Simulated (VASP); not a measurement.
# P (Fm-3m) in VASP: notebook, part 2 of 2

VASP 6.6.1.

## (3) Relaxation of cell and atoms, PBE, target pressure 120 GPa, at which the enthalpy is minimised

This run uses another cell than the first one, of 8.85 Å³/atom.

Contents of INCAR:

```
SYSTEM = P
  PREC = Accurate
  ENCUT = 600
  EDIFF = 1E-7
  ISMEAR = -1
  SIGMA = 0.08
  LREAL = .False.
  LASPH = .True.
  NELM = 100
  ALGO = Normal
  ISIF = 3
  LWAVE = .False.
  LCHARG = .False.
  GGA = PE
  IBRION = 2
  NSW = 32
  EDIFFG = -0.005
  PSTRESS = 1200.0
```

Contents of KPOINTS:

```
Automatic mesh
0
Gamma
  20 20 20
  0 0 0
```

Contents of POSCAR:

```
P
1.0
    0.0000000000      1.6416512742      1.6416512742
    1.6416512742      0.0000000000      1.6416512742
    1.6416512742      1.6416512742      0.0000000000
P
1
Direct
    0.0000000000      0.0000000000      0.0000000000
```

Potentials or basis: VASP PAW PBE potentials, release 64 (P).

Command:

```console
cat potpaw_PBE.64/P/POTCAR > POTCAR
mpirun -np 1 vasp_std > vasp.out
```

OUTCAR:

```text
SYSTEM = P
   PREC = Accurate
   ENCUT = 600
   EDIFF = 1E-7
   ISMEAR = -1
   LREAL = .False.
   LASPH = .True.
   NELM = 100
   ISIF = 3
   GGA = PE
   IBRION = 2
   NSW = 32
   EDIFFG = -0.005
   PSTRESS = 1200.0

 ion  position               nearest neighbor table
   1  0.000  0.000  0.000-

  LATTYP: Found a face centered cubic cell.
 ALAT       =     3.2833025484

  Lattice vectors:

 A1 = (   0.0000000000,   1.6416512742,   1.6416512742)
 A2 = (   1.6416512742,   0.0000000000,   1.6416512742)
 A3 = (   1.6416512742,   1.6416512742,   0.0000000000)

Analysis of symmetry for initial positions (statically):
=====================================================================
 Subroutine PRICEL returns:
 Original cell was already a primitive cell.

 Routine SETGRP: Setting up the symmetry group for a
 face centered cubic supercell.

 Subroutine GETGRP returns: Found 48 space group operations
 (whereof 48 operations were pure point group operations)
 out of a pool of 48 trial point group operations.

[... 160 lines left out ...]
  energy without entropy =       -3.11539085  energy(sigma->0) =       -3.11888887

------------------------ aborting loop because EDIFF is reached ----------------------------------------

  FORCE on cell =-STRESS in cart. coord.  units (eV):
  Direction    XX          YY          ZZ          XY          YZ          ZX
  --------------------------------------------------------------------------------------
  -------------------------------------------------------------------------------------
  Total        6.5387253      6.5387253      6.5387253      0.0000000      0.0000000      0.0000000
  in kB     1183.9434441   1183.9434441   1183.9434441      0.0000000      0.0000000      0.0000000
  external PRESSURE =     -16.0565559 kB  Pullay stress =    1200.0000000 kB
[... 61 lines left out ...]
--------------------------------------- Ionic step        3  -------------------------------------------

 number of electron       4.9999999 magnetization

 Free energy of the ion-electron system (eV)
  ---------------------------------------------------
  ext. energy  EPLUGINS =         0.00000000
  ---------------------------------------------------
  free energy    TOTEN  =        -3.09969986 eV

  energy without entropy =       -3.09274155  energy(sigma->0) =       -3.09622070

 E-fermi :  18.5657     XC(G=0): -13.7830

 val. band max:       18.5576402983   @ k =   0.4500   0.4000   0.0000
 cond. band min:      18.5838895034   @ k =  -0.3500   0.2500   0.1000
 fundamental gap:      0.0262492050
 Fermi energy:        18.5657319881

 k-point     1 :       0.0000    0.0000    0.0000
  band No.  band energies     occupation
      1      -4.1893      2.00000
      2      31.0844      0.00000
      3      31.0844      0.00000
      4      31.0844      0.00000
      5      31.2934      0.00000
      6      31.2934      0.00000
[... 199 lines left out ...]
 k-point    24 :      -0.3500    0.0500    0.0000
  band No.  band energies     occupation
      1       1.2021      2.00000
      2      11.3701      2.00000
      3      25.4456      0.00000
      4      28.1727      0.00000
      5      30.3854      0.00000
      6      31.6541      0.00000

 [... further k-points ...]
[... 5 lines left out ...]
  --------------------------------------------------------------------------------------
  -------------------------------------------------------------------------------------
  Total        6.6047529      6.6047529      6.6047529      0.0000000      0.0000000      0.0000000
  in kB     1200.0347349   1200.0347349   1200.0347349      0.0000000      0.0000000      0.0000000
  external PRESSURE =       0.0347349 kB  Pullay stress =    1200.0000000 kB
[... 20 lines left out ...]
  energy  without entropy=       -3.0927415457  energy(sigma->0) =       -3.09622070

  enthalpy is  TOTEN    =         3.5048618223 eV   P V=        6.6045616826

 reached required accuracy - stopping structural energy minimisation
```

OSZICAR:

```text
N       E                     dE             d eps       ncg     rms          rms(c)
DAV:   1     0.483501718373E+01    0.48350E+01   -0.26737E+03  3378   0.722E+02
[... 18 lines left out ...]
       N       E                     dE             d eps       ncg     rms          rms(c)
DAV:   1    -0.310002826164E+01   -0.63324E-01   -0.16488E-02  3318   0.895E-01    0.245E-01
DAV:   2    -0.309981271282E+01    0.21555E-03   -0.13329E-04  3444   0.129E-01    0.130E-01
DAV:   3    -0.309970148570E+01    0.11123E-03   -0.14862E-04  3456   0.914E-02    0.188E-02
DAV:   4    -0.309970065345E+01    0.83224E-06   -0.23539E-07  4236   0.646E-03    0.959E-03
DAV:   5    -0.309969981588E+01    0.83758E-06   -0.55922E-08  2142   0.229E-03    0.543E-04
DAV:   6    -0.309969986034E+01   -0.44460E-07   -0.12975E-09  1692   0.497E-04
   3 F= 0.35048618E+01 E0= 0.35083410E+01  d E =-.154341E-03
```

CONTCAR:

```text
P
   1.00000000000000
     0.0000000000000000    1.6397631173967524    1.6397631173967524
     1.6397631173967524    0.0000000000000000    1.6397631173967524
     1.6397631173967524    1.6397631173967524    0.0000000000000000
  P
     1
Direct
     0.0000000000000000    0.0000000000000000    0.0000000000000000

  0.00000000E+00  0.00000000E+00  0.00000000E+00
```

It took 30 s on 1 thread of Oxide Virtual Turin-like, shared host; peak memory 0.1 GiB.

What came out:

```
Free energy                                                : -3.0997 eV
Relaxed volume                                             : 8.82 Å³/atom
Relaxed cell                                               : a = 2.319 Å, b = 2.319 Å, c = 2.319 Å, α = 60.00°, β = 60.00°, γ = 60.00°
Space group after relaxing (to 0.1 Å)                      : Fm-3m (No. 225)
Energy change on relaxing (the run minimises the enthalpy) : +22.7 meV/atom
Ionic steps                                                : 3
Pressure after relaxing                                    : 120.0 GPa
Band gap on the k mesh                                     : zero (an odd number of electrons rules out a gap without spin polarisation)
```

Step by step:
```
step  energy change (eV)  largest force (eV/Å)  pressure (GPa)  volume (Å³)
   1              0.0000                0.0000          118.39         8.85
   2              0.0857                0.0000          124.48         8.74
   3              0.0227                0.0000          120.00         8.82
```

Final structure:
```xyz
1
Lattice="0.0000 1.6398 1.6398 1.6398 0.0000 1.6398 1.6398 1.6398 0.0000" Properties=species:S:1:pos:R:3 pbc="T T T"
P     0.0000    0.0000    0.0000
```

Caveat: the cell is relaxed towards a set pressure, so the run minimises the enthalpy, not the energy; an odd number of electrons without spin polarisation forces a metal; a magnetic or distorted state may lie lower.

The gap in the log of VASP goes by the Fermi energy; the results here count the filled bands.